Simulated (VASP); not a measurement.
# SiO2 (C2/m) in VASP: a series of runs

SiO2 is run at these levels: PBE; tasks: single point.

Program: VASP 6.6.1. These are calculated values, not measurements. Logs are shortened: lines on timing, memory, paths and dates and some standing lists are left out, and cuts for length are marked.

### 1 The cell of the first run

It takes space group C2/m (No. 12, monoclinic). Conventional cell: a = 5.764 Å, b = 6.055 Å, c = 2.667 Å, α = 90.00°, β = 94.10°, γ = 90.00°. Within 2.3 Å of Si (site symmetry 2/m) lie 6 O at 1.76 to 1.78 Å. Within 2.2 Å of Si (site symmetry 2/m) lie 6 O at 1.68 to 1.85 Å. Within 2.3 Å of O (site symmetry m) lie 3 Si at 1.68 to 1.80 Å and 1 O at 2.24 Å. O (site symmetry 2) has 3 Si at 1.78 to 1.85 Å and 11 O at 2.35 to 2.67 Å within 2.7 Å.

### 2 Single point, PBE

INCAR reads:

```
PREC = Accurate
ENCUT = 520
EDIFF = 1E-6
ISMEAR = 0
SIGMA = 0.02
LREAL = F
LASPH = T
NELM = 80
ALGO = Normal
ISIF = 2
LWAVE = F
LCHARG = F
GGA = PE
NBANDS = 25
```

KPOINTS reads:

```
regular mesh
0
Gamma
  6 6 8
```

POSCAR reads:

```
SiO2
1.0
    4.1773000000     -0.1044325000     -0.1044325000
   -0.1044325000      4.1773000000     -0.1044325000
   -0.0666300000     -0.0666300000      2.6652000000
Si O
2 4
Direct
    0.0000000000      0.0000000000      0.0000000000
    0.5000000000      0.5000000000      0.5000000000
    0.3059000000      0.3059000000      0.0000000000
    0.1941000000      0.8059000000      0.5000000000
    0.6941000000      0.6941000000      0.0000000000
    0.8059000000      0.1941000000      0.5000000000
```

Potentials or basis: VASP PAW PBE potentials, release 64 (Si, O).

Command:

```bash
cat potpaw_PBE.64/Si/POTCAR potpaw_PBE.64/O/POTCAR > POTCAR
mpirun -np 1 vasp_std > vasp.out
```

OUTCAR:

```text
PREC = Accurate
   ENCUT = 520
   EDIFF = 1E-6
   ISMEAR = 0
   LREAL = F
   LASPH = T
   NELM = 80
   ISIF = 2
   GGA = PE

 ion  position               nearest neighbor table
   1  0.000  0.000  0.000-   3 1.76   5 1.76   4 1.78   6 1.78   4 1.78   6 1.78   2 3.09   2 3.09

   2  0.500  0.500  0.500-   5 1.68   3 1.68   3 1.80   5 1.80   4 1.85   6 1.85   1 3.09   1 3.09

   3  0.306  0.306  0.000-   2 1.68   1 1.76   2 1.80
   4  0.194  0.806  0.500-   1 1.78   1 1.78   2 1.85
   5  0.694  0.694  0.000-   2 1.68   1 1.76   2 1.80
   6  0.806  0.194  0.500-   1 1.78   1 1.78   2 1.85

  LATTYP: Found a base centered monoclinic cell.
 ALAT       =     7.5677695039
 B/A-ratio  =     0.8001412000
 C/A-ratio  =     0.3523977875
 COS(beta)  =    -0.6503210303

  Lattice vectors:

 A1 = (  -4.1106700000,   0.1710625000,  -2.5607675000)
 A2 = (   0.1710625000,  -4.1106700000,  -2.5607675000)
 A3 = (  -0.0666300000,  -0.0666300000,   2.6652000000)

Analysis of symmetry for initial positions (statically):
=====================================================================
 Subroutine PRICEL returns:
 Original cell was already a primitive cell.

 Routine SETGRP: Setting up the symmetry group for a
 base centered monoclinic supercell.

 Subroutine GETGRP returns: Found  4 space group operations
 (whereof  4 operations were pure point group operations)
 out of a pool of  4 trial point group operations.

The static configuration has the point symmetry C_2h.

Analysis of symmetry for dynamics (positions and initial velocities):
=====================================================================
 Subroutine PRICEL returns:
 Original cell was already a primitive cell.

 Routine SETGRP: Setting up the symmetry group for a
 base centered monoclinic supercell.

 Subroutine GETGRP returns: Found  4 space group operations
 (whereof  4 operations were pure point group operations)
 out of a pool of  4 trial point group operations.

The dynamic configuration has the point symmetry C_2h.

 Subroutine INISYM returns: Found  4 space group operations
 (whereof  4 operations are pure point group operations),
 and found     1 'primitive' translations

----------------------------------------------------------------------------------------

                                     Primitive cell

  volume of cell :      46.4186

  direct lattice vectors                    reciprocal lattice vectors
     4.177300000 -0.104432500 -0.104432500     0.239696382  0.006146061  0.006146061
    -0.104432500  4.177300000 -0.104432500     0.006146061  0.239696382  0.006146061
    -0.066630000 -0.066630000  2.665200000     0.009633026  0.009633026  0.375688015

  length of vectors
     4.179909997  4.179909997  2.666865230     0.239853922  0.239853922  0.375934934

  position of ions in fractional coordinates (direct lattice)
     0.000000000  0.000000000  0.000000000
     0.500000000  0.500000000  0.500000000
     0.305900000  0.305900000  0.000000000
     0.194100000  0.805900000  0.500000000
     0.694100000  0.694100000  0.000000000
     0.805900000  0.194100000  0.500000000

  ion indices of the primitive-cell ions
   primitive index   ion index
                 1           1
                 2           2
                 3           3
                 4           4
                 5           5
                 6           6

----------------------------------------------------------------------------------------

 KPOINTS: regular mesh

Automatic generation of k-mesh.
 Grid dimensions read from file:
 generate k-points for:    6    6    8

 Generating k-lattice:

  Cartesian coordinates                     Fractional coordinates (reciprocal lattice)
     0.039949397  0.001024344  0.001024344     0.166666667 -0.000000000  0.000000000
     0.001024344  0.039949397  0.001024344    -0.000000000  0.166666667  0.000000000
     0.001204128  0.001204128  0.046961002     0.000000000  0.000000000  0.125000000

  Length of vectors
     0.039975654  0.039975654  0.046991867

  Shift w.r.t. Gamma in fractional coordinates (k-lattice)
     0.000000000  0.000000000  0.000000000

 Subroutine IBZKPT returns following result:
 ===========================================

 Found     89 irreducible k-points:

 Following reciprocal coordinates:
            Coordinates               Weight
  0.000000  0.000000  0.000000      1.000000
  0.166667 -0.000000 -0.000000      4.000000
  0.333333 -0.000000  0.000000      4.000000
  0.500000 -0.000000 -0.000000      2.000000
  0.166667  0.166667  0.000000      2.000000
  0.333333  0.166667 -0.000000      4.000000
[... 16 lines left out ...]
 -0.333333  0.166667  0.125000      4.000000
 -0.166667  0.166667  0.125000      4.000000
 [... further k-points ...]
   k-points           NKPTS =     89   k-points in BZ     NKDIM =     89   number of bands    NBANDS=     25
   number of dos      NEDOS =    301   number of ions     NIONS =      6
   total plane-waves  NPLWV =  20480
   dimension x,y,z NGX =    32 NGY =   32 NGZ =   20
   dimension x,y,z NGXF=    64 NGYF=   64 NGZF=   40
   ions per type =               2   4
   NGX,Y,Z   is equivalent  to a cutoff of  12.73, 12.73, 12.47 a.u.
   NGXF,Y,Z  is equivalent  to a cutoff of  25.45, 25.45, 24.94 a.u.
 SYSTEM =  unknown system
   PREC   = accura    normal or accurate (medium, high low for compatibility)
   ISTART =      0    job   : 0-new  1-cont  2-samecut
   ICHARG =      2    charge: 1-file 2-atom 10-const
   ISPIN  =      1    spin polarized calculation?
   LNONCOLLINEAR =      F non collinear calculations
   LSORBIT =      F    spin-orbit coupling
   LASPH  =      T    aspherical Exc in radial PAW
   ENCUT  =  520.0 eV  38.22 Ry    6.18 a.u.   7.77  7.77  4.96*2*pi/ulx,y,z
   NELM   =     80;   NELMIN=  2; NELMDL= -5     # of ELM steps
   EDIFF  = 0.1E-05   stopping-criterion for ELM
   LREAL  =      F    real-space projection
   EDIFFG = 0.1E-04   stopping-criterion for IOM
   NSW    =      0    number of steps for IOM
   IBRION =     -1    ionic relax: 0-MD 1-quasi-New 2-CG
   NFREE  =      0    steps in history (QN), initial steepest desc. (CG)
   ISIF   =      2    stress and relaxation
   ISYM   =      2    0-nonsym 1-usesym 2-fastsym
   POTIM  = 0.5000    time-step for ionic-motion
   TEBEG  =    0.0;   TEEND  =   0.0 temperature during run
   PSTRESS=    0.0 pullay stress
   NELECT =      32.0000    total number of electrons
   NUPDOWN=      -1.0000    fix difference up-down
   EMIN   =  10.00;   EMAX   =-10.00  energy-range for DOS
   EFERMI =   0.00;   METHOD = LEGACY
   ISMEAR =     0;   SIGMA  =   0.02  broadening in eV -4-tet -1-fermi 0-gaus
   EFERMI_NEDOS =   21; number of points for ismear=-14 and -15
   IALGO  =     38    algorithm
   IMIX   =      4    mixing-type and parameters
     AMIX     =   0.40;   BMIX     =  1.00
     AMIX_MAG =   1.60;   BMIX_MAG =  1.00
  volume/ion in A,a.u.               =       7.74        52.21
  Fermi-wavevector in a.u.,A,eV,Ry     =   1.446197  2.732915 28.456375  2.091485
  Thomas-Fermi vector in A             =   2.564292
   LORBIT       =      0    0 simple, 1 ext, 2 COOP (PROOUT), +10 PAW based schemes
   GGA     = PE    functional components
   LHFCALC =     F    Hartree Fock is set to
   AEXX    =    0.0000 exact exchange contribution
   IVDW    =     0    specifies the selected vdW correction
   LEPSILON=     F    determine dielectric tensor
   LRPA    =     F    only Hartree local field effects (RPA)
 non-spin polarized calculation
 Gauss-broadening in eV      SIGMA  =   0.02
  energy-cutoff  :      520.00
  volume of cell :       46.42
 maximum number of plane-waves:      1268
   NGX = 15   NGY = 15   NGZ =  9

 number of electron      31.9999979 magnetization

 Free energy of the ion-electron system (eV)
  ---------------------------------------------------
  ext. energy  EPLUGINS =         0.00000000
  ---------------------------------------------------
  free energy    TOTEN  =       -45.92304857 eV

  energy without entropy =      -45.92304857  energy(sigma->0) =      -45.92304857

 E-fermi :   8.4423     XC(G=0): -12.2861

 val. band max:        8.3191317061   @ k =   0.0000   0.0000   0.0000
 cond. band min:      13.7613567408   @ k =   0.0000   0.0000   0.0000
 fundamental gap:      5.4422250347
 Fermi energy:         8.4422516981

 k-point     1 :       0.0000    0.0000    0.0000
  band No.  band energies     occupation
      1     -14.3909      2.00000
      2     -11.0572      2.00000
      3     -10.3949      2.00000
      4     -10.3106      2.00000
      5      -2.6397      2.00000
      6       1.6648      2.00000
[... 17 lines left out ...]
     24      23.0353      0.00000
     25      23.9479      0.00000

 k-point     2 :       0.1667   -0.0000   -0.0000
  band No.  band energies     occupation
      1     -14.2479      2.00000
      2     -11.4713      2.00000
      3     -10.5156      2.00000
      4     -10.0089      2.00000
      5      -2.4454      2.00000
      6       1.0556      2.00000
[... 17 lines left out ...]
     24      22.3307      0.00000
     25      23.7645      0.00000

 k-point     3 :       0.3333   -0.0000    0.0000
  band No.  band energies     occupation
      1     -13.8358      2.00000
      2     -12.2893      2.00000
      3     -10.3648      2.00000
      4      -9.9329      2.00000
      5      -1.9138      2.00000
      6      -0.0418      2.00000
[... 17 lines left out ...]
     24      22.2471      0.00000
     25      23.0234      0.00000

 k-point     4 :       0.5000   -0.0000   -0.0000
  band No.  band energies     occupation
      1     -13.3477      2.00000
      2     -12.9392      2.00000
      3     -10.1959      2.00000
      4     -10.0289      2.00000
      5      -1.2742      2.00000
      6      -0.8910      2.00000
[... 17 lines left out ...]
     24      22.3001      0.00000
     25      22.9678      0.00000

 k-point     5 :       0.1667    0.1667    0.0000
  band No.  band energies     occupation
      1     -14.0757      2.00000
      2     -11.8476      2.00000
      3     -10.4274      2.00000
      4      -9.9982      2.00000
      5      -2.2034      2.00000
      6       0.9572      2.00000
[... 17 lines left out ...]
     24      21.5648      0.00000
     25      23.7153      0.00000

 k-point     6 :       0.3333    0.1667   -0.0000
  band No.  band energies     occupation
      1     -13.6446      2.00000
      2     -12.4329      2.00000
      3     -10.4344      2.00000
      4     -10.0693      2.00000
      5      -1.6062      2.00000
      6       0.1331      2.00000
[... 17 lines left out ...]
     24      21.9646      0.00000
     25      22.8040      0.00000
[... 393 lines left out ...]
 k-point    21 :       0.3333    0.1667    0.1250
  band No.  band energies     occupation
      1     -13.4012      2.00000
      2     -12.3186      2.00000
      3     -10.3338      2.00000
      4     -10.1032      2.00000
      5      -1.3707      2.00000
      6       0.1453      2.00000
[... 17 lines left out ...]
     24      22.3016      0.00000
     25      22.8207      0.00000

 k-point    22 :       0.5000    0.1667    0.1250
  band No.  band energies     occupation
      1     -13.1328      2.00000
      2     -12.5652      2.00000
      3     -10.4241      2.00000
      4     -10.1295      2.00000
      5      -0.9024      2.00000
      6      -0.3434      2.00000
[... 17 lines left out ...]
     24      21.6554      0.00000
     25      22.6832      0.00000

 k-point    23 :      -0.3333    0.1667    0.1250
  band No.  band energies     occupation
      1     -13.6086      2.00000
      2     -11.8234      2.00000
      3     -10.7863      2.00000
      4      -9.9172      2.00000
      5      -1.5689      2.00000
      6       0.3729      2.00000
[... 17 lines left out ...]
     24      21.7247      0.00000
     25      22.8857      0.00000

 k-point    24 :      -0.1667    0.1667    0.1250
  band No.  band energies     occupation
      1     -13.9422      2.00000
      2     -11.1444      2.00000
      3     -10.9869      2.00000
      4      -9.8447      2.00000
      5      -2.1363      2.00000
      6       0.8430      2.00000
[... 17 lines left out ...]
     24      21.9622      0.00000
     25      22.9074      0.00000

 [... further k-points ...]

------------------------ aborting loop because EDIFF is reached ----------------------------------------

  FORCE on cell =-STRESS in cart. coord.  units (eV):
  Direction    XX          YY          ZZ          XY          YZ          ZX
  --------------------------------------------------------------------------------------
  -------------------------------------------------------------------------------------
  Total        3.9525733      3.9525733      4.5067890      4.9410548      4.0199561      4.0199562
  in kB      136.4262804    136.4262804    155.5554864    170.5445244    138.7520536    138.7520566
  external PRESSURE =     142.8026824 kB  Pullay stress =       0.0000000 kB

 VOLUME and BASIS-vectors are now :
 -----------------------------------------------------------------------------
  energy-cutoff  :      520.00
  volume of cell :       46.42
      direct lattice vectors                 reciprocal lattice vectors
     4.177300000 -0.104432500 -0.104432500     0.239696382  0.006146061  0.006146061
    -0.104432500  4.177300000 -0.104432500     0.006146061  0.239696382  0.006146061
    -0.066630000 -0.066630000  2.665200000     0.009633026  0.009633026  0.375688015

 POSITION                                       TOTAL-FORCE (eV/Angst)
 -----------------------------------------------------------------------------------
      0.00000      0.00000      0.00000         0.000000      0.000000      0.000000
      2.00312      2.00312      1.22817         0.000000      0.000000      0.000000
      1.24589      1.24589     -0.06389        -0.270981     -0.270981     -0.472620
      0.69334      3.31290      1.22817        -0.018481      0.018481      0.000000
      2.82698      2.82698     -0.14497         0.270981      0.270981      0.472620
      3.31290      0.69334      1.22817         0.018481     -0.018481      0.000000
 -----------------------------------------------------------------------------------
    total drift:                                0.000000      0.000000     -0.000000

  FREE ENERGIE OF THE ION-ELECTRON SYSTEM (eV)
  ---------------------------------------------------
  free  energy   TOTEN  =       -45.9230485729 eV

  energy  without entropy=      -45.9230485729  energy(sigma->0) =      -45.92304857
```

Run time: 37 s. Hardware: 1 thread of AMD EPYC 9R45 (Zen 5), shared host; peak memory 0.17 GiB.

Results:

```yaml
Free_energy: -45.9230 eV
Pressure: 14.3 GPa
Largest_force: 0.608 eV/Å
Band_gap_on_the_k_mesh: 5.44 eV
```

Forces on the atoms (eV/Å):
```
Si   0.000  0.000  0.000
Si   0.000  0.000  0.000
O   -0.271 -0.271 -0.473
O   -0.018  0.018  0.000
O    0.271  0.271  0.473
O    0.018 -0.018  0.000
```

Levels at points of the mesh, in eV from the valence-band top:
```csv
k point,band 12,band 13,band 14,band 15,band 16,band 17,band 18,band 19,band 20,band 21
"(0.00, 0.00, 0.00)",-2.77,-2.51,-1.00,-0.74,0.00,5.44,6.81,8.03,8.52,11.13
"(0.50, 0.00, 0.00)",-3.78,-2.81,-2.54,-1.09,-1.01,7.37,7.95,8.61,9.26,10.58
"(0.50, 0.50, 0.00)",-2.91,-2.76,-2.75,-2.59,-1.88,7.01,7.78,9.67,10.04,12.71
"(0.00, 0.00, 0.50)",-4.52,-3.24,-3.23,-2.94,-2.18,9.02,9.13,11.88,11.98,12.73
"(0.50, 0.00, 0.50)",-3.75,-2.59,-2.10,-2.01,-1.47,8.41,9.07,9.10,10.48,11.94
"(0.50, 0.50, 0.50)",-4.36,-2.04,-1.91,-1.65,-1.07,6.88,7.33,10.47,11.39,11.41
```

Caveat: the cell stands under pressure.

### 3 Single point, PBE

INCAR reads:

```
SYSTEM = SiO2
PREC = Accurate
ENCUT = 520
EDIFF = 1E-6
ISMEAR = 0
SIGMA = 0.02
LREAL = .False.
LASPH = .True.
NELM = 80
ALGO = Normal
ISIF = 2
LWAVE = .False.
LCHARG = .True.
GGA = PE
LELF = .True.
LVHAR = .True.
NBANDS = 25
```

KPOINTS reads:

```
Automatic mesh
0
Gamma
  6 6 8
  0 0 0
```

Edit POSCAR of step 2 so:

```diff
@@ -2,5 +2,5 @@
 1.0
-    4.1773000000     -0.1044325000     -0.1044325000
-   -0.1044325000      4.1773000000     -0.1044325000
-   -0.0666300000     -0.0666300000      2.6652000000
+    4.1773000000      0.1044325000      0.1044325000
+    0.1044325000      4.1773000000      0.1044325000
+    0.0666300000      0.0666300000      2.6652000000
 Si O
```

Potentials or basis: VASP PAW PBE potentials, release 64 (Si, O).

Command:

```bash
cat potpaw_PBE.64/Si/POTCAR potpaw_PBE.64/O/POTCAR > POTCAR
mpirun -np 1 vasp_std > vasp.out
```

Run time: 44 s. Hardware: 1 thread of AMD EPYC 9R45 (Zen 5), shared host; peak memory 0.17 GiB.

It converged, with:

```
Free energy            : -45.9568 eV
Pressure               : 14.1 GPa
Largest force          : 0.314 eV/Å
Band gap on the k mesh : 5.43 eV
```

Forces on the atoms (eV/Å):
```
Si   0.000  0.000  0.000
Si   0.000  0.000  0.000
O   -0.077 -0.077  0.294
O    0.146 -0.146  0.000
O    0.077  0.077 -0.294
O   -0.146  0.146  0.000
```

Stress tensor (GPa, compression positive):
```
 13.57 -15.41 -12.30
-15.41  13.57 -12.30
-12.30 -12.30  15.07
```

Levels at points of the mesh, in eV from the valence-band top:
```tsv
k point	band 14	band 15	band 16	band 17	band 18	band 19
(0.00, 0.00, 0.00)	-0.99	-0.75	0.00	5.43	6.82	8.23
(0.50, 0.00, 0.00)	-2.58	-1.06	-1.04	7.33	7.98	8.86
(0.50, 0.50, 0.00)	-2.69	-2.65	-1.90	6.95	7.87	9.76
(0.00, 0.00, 0.50)	-3.15	-2.94	-2.24	9.01	9.15	11.48
(0.50, 0.00, 0.50)	-2.06	-2.03	-1.49	8.35	8.90	9.18
(0.50, 0.50, 0.50)	-1.83	-1.43	-1.21	6.73	7.49	10.52
```

Caveat: the cell stands under pressure. A k mesh can miss the band edges.
